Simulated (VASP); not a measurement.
# MgO in VASP: notebook

Runs on MgO. Level: LDA. Tasks: single point.

Program: VASP 6.6.1. These are calculated values, not measurements. Logs are shortened: lines on timing, memory, paths and dates and some standing lists are left out, and cuts for length are marked.

## Step 1: The cell of the first run

The cell holds a slab with vacuum, 2 atoms: a = 3.333 Å, b = 3.333 Å, c = 28.000 Å, α = 90.00°, β = 90.00°, γ = 120.00°.

## Step 2: Single point, LDA

INCAR reads:

```
PREC = Accurate
ENCUT = 520
EDIFF = 1E-6
ISMEAR = 0
SIGMA = 0.02
LREAL = False
LASPH = True
NELM = 120
ALGO = Normal
ISIF = 2
LWAVE = False
LCHARG = True
LDIPOL = True
IDIPOL = 3
DIPOL = 0.5 0.5 0.500
GGA = CA
LELF = True
LVHAR = True
LVACPOTAV = True
NBANDS = 11
GGA_COMPAT = False
NELMDL = -8
```

KPOINTS reads:

```
Automatic mesh
0
Gamma
  9 9 1
```

POSCAR reads:

```
MgO
1.0
    3.3330000000      0.0000000000      0.0000000000
   -1.6665000000      2.8864626708      0.0000000000
    0.0000000000      0.0000000000     28.0000000000
Mg O
1 1
Direct
    0.3333333333      0.6666666667      0.5076607143
    0.6666666667      0.3333333333      0.4923392857
```

Potentials or basis: VASP PAW LDA potentials, release 64 (Mg, O).

Launch:

```bash
$ cat potpaw_LDA.64/Mg/POTCAR potpaw_LDA.64/O/POTCAR > POTCAR
$ mpirun -np 1 vasp_std > vasp.out
```

OUTCAR:

```text
PREC = Accurate
   ENCUT = 520
   EDIFF = 1E-6
   ISMEAR = 0
   LREAL = False
   LASPH = True
   NELM = 120
   ISIF = 2
   GGA = CA
   NELMDL = -8

 ion  position               nearest neighbor table
   1  0.333  0.667  0.508-   2 1.97   2 1.97   2 1.97
   2  0.667  0.333  0.492-   1 1.97   1 1.97   1 1.97

  LATTYP: Found a hexagonal cell.
 ALAT       =     3.3330000000
 C/A-ratio  =     8.4008400840

  Lattice vectors:

 A1 = (   3.3330000000,   0.0000000000,   0.0000000000)
 A2 = (  -1.6665000000,   2.8864626708,   0.0000000000)
 A3 = (   0.0000000000,   0.0000000000,  28.0000000000)

Analysis of symmetry for initial positions (statically):
=====================================================================
 Subroutine PRICEL returns:
 Original cell was already a primitive cell.

 Routine SETGRP: Setting up the symmetry group for a
 hexagonal supercell.

 Subroutine GETGRP returns: Found  6 space group operations
 (whereof  6 operations were pure point group operations)
 out of a pool of 24 trial point group operations.

The static configuration has the point symmetry C_3v.

Analysis of symmetry for dynamics (positions and initial velocities):
=====================================================================
 Subroutine PRICEL returns:
 Original cell was already a primitive cell.

 Routine SETGRP: Setting up the symmetry group for a
 hexagonal supercell.

 Subroutine GETGRP returns: Found  6 space group operations
 (whereof  6 operations were pure point group operations)
 out of a pool of 24 trial point group operations.

The dynamic configuration has the point symmetry C_3v.

 Subroutine INISYM returns: Found  6 space group operations
 (whereof  6 operations are pure point group operations),
 and found     1 'primitive' translations

----------------------------------------------------------------------------------------

                                     Primitive cell

  volume of cell :     269.3762

  direct lattice vectors                    reciprocal lattice vectors
     3.333000000  0.000000000  0.000000000     0.300030003  0.173222403  0.000000000
    -1.666500000  2.886462671  0.000000000     0.000000000  0.346444806  0.000000000
     0.000000000  0.000000000 28.000000000     0.000000000  0.000000000  0.035714286

  length of vectors
     3.333000000  3.333000000 28.000000000     0.346444806  0.346444806  0.035714286

  position of ions in fractional coordinates (direct lattice)
     0.333333333  0.666666667  0.507660714
     0.666666667  0.333333333  0.492339286

  ion indices of the primitive-cell ions
   primitive index   ion index
                 1           1
                 2           2

----------------------------------------------------------------------------------------

 KPOINTS: Automatic mesh

Automatic generation of k-mesh.
 Grid dimensions read from file:
 generate k-points for:    9    9    1

 Generating k-lattice:

  Cartesian coordinates                     Fractional coordinates (reciprocal lattice)
     0.033336667  0.019246934  0.000000000     0.111111111  0.000000000  0.000000000
     0.000000000  0.038493867  0.000000000     0.000000000  0.111111111  0.000000000
     0.000000000  0.000000000  0.035714286     0.000000000  0.000000000  1.000000000

  Length of vectors
     0.038493867  0.038493867  0.035714286

  Shift w.r.t. Gamma in fractional coordinates (k-lattice)
     0.000000000  0.000000000  0.000000000

 Subroutine IBZKPT returns following result:
 ===========================================

 Found     12 irreducible k-points:

 Following reciprocal coordinates:
            Coordinates               Weight
  0.000000  0.000000  0.000000      1.000000
  0.111111  0.000000  0.000000      6.000000
  0.222222  0.000000  0.000000      6.000000
  0.333333  0.000000  0.000000      6.000000
  0.444444  0.000000  0.000000      6.000000
  0.111111  0.111111  0.000000      6.000000
  0.222222  0.111111  0.000000     12.000000
  0.333333  0.111111  0.000000     12.000000
  0.444444  0.111111  0.000000      6.000000
  0.222222  0.222222  0.000000      6.000000
  0.333333  0.222222  0.000000     12.000000
  0.333333  0.333333  0.000000      2.000000
   k-points           NKPTS =     12   k-points in BZ     NKDIM =     12   number of bands    NBANDS=     11
   number of dos      NEDOS =    301   number of ions     NIONS =      2
   total plane-waves  NPLWV = 164640
   dimension x,y,z NGX =    28 NGY =   28 NGZ =  210
   dimension x,y,z NGXF=    56 NGYF=   56 NGZF=  420
   ions per type =               1   1
   NGX,Y,Z   is equivalent  to a cutoff of  13.97, 13.97, 12.47 a.u.
   NGXF,Y,Z  is equivalent  to a cutoff of  27.93, 27.93, 24.94 a.u.
 SYSTEM =  unknown system
   PREC   = accura    normal or accurate (medium, high low for compatibility)
   ISTART =      0    job   : 0-new  1-cont  2-samecut
   ICHARG =      2    charge: 1-file 2-atom 10-const
   ISPIN  =      1    spin polarized calculation?
   LNONCOLLINEAR =      F non collinear calculations
   LSORBIT =      F    spin-orbit coupling
   LASPH  =      T    aspherical Exc in radial PAW
   ENCUT  =  520.0 eV  38.22 Ry    6.18 a.u.   6.20  6.20 52.06*2*pi/ulx,y,z
   NELM   =    120;   NELMIN=  2; NELMDL= -8     # of ELM steps
   EDIFF  = 0.1E-05   stopping-criterion for ELM
   LREAL  =      F    real-space projection
   EDIFFG = 0.1E-04   stopping-criterion for IOM
   NSW    =      0    number of steps for IOM
   IBRION =     -1    ionic relax: 0-MD 1-quasi-New 2-CG
   NFREE  =      0    steps in history (QN), initial steepest desc. (CG)
   ISIF   =      2    stress and relaxation
   ISYM   =      2    0-nonsym 1-usesym 2-fastsym
   POTIM  = 0.5000    time-step for ionic-motion
   TEBEG  =    0.0;   TEEND  =   0.0 temperature during run
   PSTRESS=    0.0 pullay stress
   NELECT =       8.0000    total number of electrons
   NUPDOWN=      -1.0000    fix difference up-down
   EMIN   =  10.00;   EMAX   =-10.00  energy-range for DOS
   EFERMI =   0.00;   METHOD = LEGACY
   ISMEAR =     0;   SIGMA  =   0.02  broadening in eV -4-tet -1-fermi 0-gaus
   EFERMI_NEDOS =   21; number of points for ismear=-14 and -15
   IALGO  =     38    algorithm
   IMIX   =      4    mixing-type and parameters
     AMIX     =   0.40;   BMIX     =  1.00
     AMIX_MAG =   1.60;   BMIX_MAG =  1.00
  volume/ion in A,a.u.               =     134.69       908.92
  Fermi-wavevector in a.u.,A,eV,Ry     =   0.506973  0.958041  3.496995  0.257022
  Thomas-Fermi vector in A             =   1.518261
   LORBIT       =      0    0 simple, 1 ext, 2 COOP (PROOUT), +10 PAW based schemes
   GGA     = CA    functional components
   LHFCALC =     F    Hartree Fock is set to
   AEXX    =    0.0000 exact exchange contribution
   IVDW    =     0    specifies the selected vdW correction
   LEPSILON=     F    determine dielectric tensor
   LRPA    =     F    only Hartree local field effects (RPA)
 non-spin polarized calculation
 Gauss-broadening in eV      SIGMA  =   0.02
  energy-cutoff  :      520.00
  volume of cell :      269.38
 maximum number of plane-waves:      7305
 NGX is ok and might be reduce to    28
   NGX = 13   NGY = 13   NGZ =105

 number of electron       8.0000000 magnetization

 dipolmoment           0.000000      0.000000     -0.193508 electrons x Angstroem

 Free energy of the ion-electron system (eV)
  ---------------------------------------------------
  ext. energy  EPLUGINS =         0.00000000
  ---------------------------------------------------
  free energy    TOTEN  =       -11.48595413 eV

  energy without entropy =      -11.48595413  energy(sigma->0) =      -11.48595413

 E-fermi :  -5.3466     XC(G=0):  -1.4445

 val. band max:       -5.4663605907   @ k =   0.3333   0.3333   0.0000
 cond. band min:      -3.2697751090   @ k =   0.0000   0.0000   0.0000
 fundamental gap:      2.1965854817
 Fermi energy:        -5.3465684598

 k-point     1 :       0.0000    0.0000    0.0000
  band No.  band energies     occupation
      1     -20.3455      2.00000
      2      -6.6413      2.00000
      3      -5.5855      2.00000
      4      -5.5855      2.00000
      5      -3.2698      0.00000
      6      -1.1637      0.00000
      7      -0.6627      0.00000
      8       0.2026      0.00000
      9       1.1487      0.00000
     10       2.0230      0.00000
     11       2.5075      0.00000

 k-point     2 :       0.1111    0.0000    0.0000
  band No.  band energies     occupation
      1     -20.3022      2.00000
      2      -6.5672      2.00000
      3      -5.8835      2.00000
      4      -5.6204      2.00000
      5      -3.0179      0.00000
      6      -0.9266      0.00000
      7      -0.4180      0.00000
      8       0.4614      0.00000
      9       1.3829      0.00000
     10       2.2081      0.00000
     11       2.7383      0.00000

 k-point     3 :       0.2222    0.0000    0.0000
  band No.  band energies     occupation
      1     -20.1905      2.00000
      2      -6.7070      2.00000
      3      -6.1263      2.00000
      4      -5.7067      2.00000
      5      -2.4157      0.00000
      6      -0.2443      0.00000
      7       0.2785      0.00000
      8       1.1901      0.00000
      9       2.0374      0.00000
     10       2.7570      0.00000
     11       3.4175      0.00000

 k-point     4 :       0.3333    0.0000    0.0000
  band No.  band energies     occupation
      1     -20.0595      2.00000
      2      -7.2476      2.00000
      3      -5.8459      2.00000
      4      -5.8015      2.00000
      5      -1.5523      0.00000
      6       0.8596      0.00000
      7       1.3843      0.00000
      8       2.2958      0.00000
      9       2.6628      0.00000
     10       3.4708      0.00000
     11       3.8914      0.00000

 k-point     5 :       0.4444    0.0000    0.0000
  band No.  band energies     occupation
      1     -19.9715      2.00000
      2      -7.5816      2.00000
      3      -5.8616      2.00000
      4      -5.6163      2.00000
      5      -0.4385      0.00000
      6       1.2604      0.00000
      7       2.3857      0.00000
      8       2.8939      0.00000
      9       3.7512      0.00000
     10       4.1744      0.00000
     11       4.4767      0.00000

 k-point     6 :       0.1111    0.1111    0.0000
  band No.  band energies     occupation
      1     -20.2247      2.00000
      2      -6.5773      2.00000
      3      -6.1367      2.00000
      4      -5.7095      2.00000
      5      -2.6008      0.00000
      6      -0.4684      0.00000
      7       0.0514      0.00000
      8       0.9553      0.00000
      9       1.8321      0.00000
     10       2.5765      0.00000
     11       3.1943      0.00000

 k-point     7 :       0.2222    0.1111    0.0000
  band No.  band energies     occupation
      1     -20.1030      2.00000
      2      -7.0055      2.00000
      3      -5.9513      2.00000
      4      -5.8641      2.00000
      5      -1.8800      0.00000
      6       0.4222      0.00000
      7       0.9494      0.00000
      8       1.8795      0.00000
      9       2.6215      0.00000
     10       3.2981      0.00000
     11       4.0442      0.00000

 k-point     8 :       0.3333    0.1111    0.0000
  band No.  band energies     occupation
      1     -19.9930      2.00000
      2      -7.3967      2.00000
      3      -6.0065      2.00000
      4      -5.6737      2.00000
      5      -0.8822      0.00000
      6       1.7263      0.00000
      7       2.1684      0.00000
      8       2.3086      0.00000
      9       3.1922      0.00000
     10       3.9067      0.00000
     11       4.4769      0.00000

 k-point     9 :       0.4444    0.1111    0.0000
  band No.  band energies     occupation
      1     -19.9487      2.00000
      2      -7.5421      2.00000
      3      -6.0609      2.00000
      4      -5.5563      2.00000
      5       0.1068      0.00000
      6       0.9429      0.00000
      7       3.3975      0.00000
      8       3.4917      0.00000
      9       3.8841      0.00000
     10       4.0173      0.00000
     11       4.6243      0.00000

 k-point    10 :       0.2222    0.2222    0.0000
  band No.  band energies     occupation
      1     -20.0018      2.00000
      2      -7.2287      2.00000
      3      -6.1844      2.00000
      4      -5.6984      2.00000
      5      -1.0271      0.00000
      6       1.5183      0.00000
      7       2.0412      0.00000
      8       2.9506      0.00000
      9       3.2192      0.00000
     10       3.5352      0.00000
     11       4.1965      0.00000

 k-point    11 :       0.3333    0.2222    0.0000
  band No.  band energies     occupation
      1     -19.9347      2.00000
      2      -7.3019      2.00000
      3      -6.4585      2.00000
      4      -5.5243      2.00000
      5       0.0955      0.00000
      6       1.7914      0.00000
      7       3.0108      0.00000
      8       3.4732      0.00000
      9       3.9269      0.00000
     10       4.5083      0.00000
     11       4.7777      0.00000

 k-point    12 :       0.3333    0.3333    0.0000
  band No.  band energies     occupation
      1     -19.9117      2.00000
      2      -6.9949      2.00000
      3      -6.9143      2.00000
      4      -5.4664      2.00000
      5       0.9942      0.00000
      6       1.4214      0.00000
      7       2.8471      0.00000
      8       4.6744      0.00000
      9       4.8020      0.00000
     10       4.9319      0.00000
     11       5.2827      0.00000

------------------------ aborting loop because EDIFF is reached ----------------------------------------

  FORCE on cell =-STRESS in cart. coord.  units (eV):
  Direction    XX          YY          ZZ          XY          YZ          ZX
  --------------------------------------------------------------------------------------
  -------------------------------------------------------------------------------------
  Total       -2.4331365     -2.4331365     -1.0112268      0.0000000      0.0000000     -0.0000000
  in kB      -14.4716407    -14.4716407     -6.0145044      0.0000000      0.0000000     -0.0000000
  external PRESSURE =     -11.6525953 kB  Pullay stress =       0.0000000 kB

 VOLUME and BASIS-vectors are now :
 -----------------------------------------------------------------------------
  energy-cutoff  :      520.00
  volume of cell :      269.38
      direct lattice vectors                 reciprocal lattice vectors
     3.333000000  0.000000000  0.000000000     0.300030003  0.173222403  0.000000000
    -1.666500000  2.886462671  0.000000000     0.000000000  0.346444806  0.000000000
     0.000000000  0.000000000 28.000000000     0.000000000  0.000000000  0.035714286

 POSITION                                       TOTAL-FORCE (eV/Angst)
 -----------------------------------------------------------------------------------
     -0.00000      1.92431     14.21450         0.000000     -0.000000     -2.340332
      1.66650      0.96215     13.78550        -0.000000      0.000000      2.340332
 -----------------------------------------------------------------------------------
    total drift:                                0.000000     -0.000000     -0.000316

  FREE ENERGIE OF THE ION-ELECTRON SYSTEM (eV)
  ---------------------------------------------------
  free  energy   TOTEN  =       -11.4859541302 eV

  energy  without entropy=      -11.4859541302  energy(sigma->0) =      -11.48595413

 vacuum level on the upper side and lower side of the slab        -1.208         2.433
```

Wall time 97 s (1 thread of Intel Xeon Platinum 8259CL at 2.50GHz (Skylake/Cascade Lake), shared host); peak memory 0.32 GiB.

Results:

```yaml
Free_energy: -11.4860 eV
Largest_force: 2.340 eV/Å
Band_gap_on_the_k_mesh: 2.20 eV (least direct gap 2.32 eV)
```

Forces on the atoms (eV/Å):
```
Mg   0.000  0.000 -2.340
O    0.000  0.000  2.340
```

Levels at points of the mesh, in eV from the valence-band top:
```
           k point  band 1  band 2  band 3  band 4  band 5  band 6  band 7  band 8  band 9
(0.00, 0.00, 0.00)  -14.88   -1.17   -0.12   -0.12    2.20    4.30    4.80    5.67    6.62
```

[end of part 1 of 2]
